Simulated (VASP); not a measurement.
Au, 2 atoms in the cell. The structure is monoclinic, space group C2/m (No. 12). Conventional cell: a = 5.222 Å, b = 2.966 Å, c = 5.267 Å, α = 90.00°, β = 97.50°, γ = 90.00°. Within 3.7 Å of Au (site symmetry m) lie 12 Au at 2.82 to 3.27 Å.  This cell differs from its parent crystal: strained and its atoms moved.

| Property | Result |
| --- | --- |
| Program | VASP 6.6.1 |
| Task | single point |
| Functional | PBE |
| Potentials or basis | VASP PAW PBE potentials, release 64 (Au) |
| Cutoff | 520 eV |
| k mesh | 14 × 14 × 8 |
| Occupations | gaussian, width 0.1 eV |
| Spin | no spin polarisation |
| Dipole correction | no |
| Further INCAR settings | ALGO = Fast; EDIFF = 1e-07; NBANDS = 18 |

Potentials or basis: VASP PAW PBE potentials, release 64 (Au).

Run with:

```sh
$ cat potpaw_PBE.64/Au/POTCAR > POTCAR
$ mpirun -np 1 vasp_std > vasp.out
```

Hardware: 1 thread of Intel(R) Xeon(R) Platinum 8488C (Sapphire Rapids), on a shared host.

How long does it take, and how much memory?

Run time: 3.5 min on 1 thread of Intel(R) Xeon(R) Platinum 8488C (Sapphire Rapids), on a shared host, peak memory 0.36 GiB. Counts: scf iterations 14, k points 429.
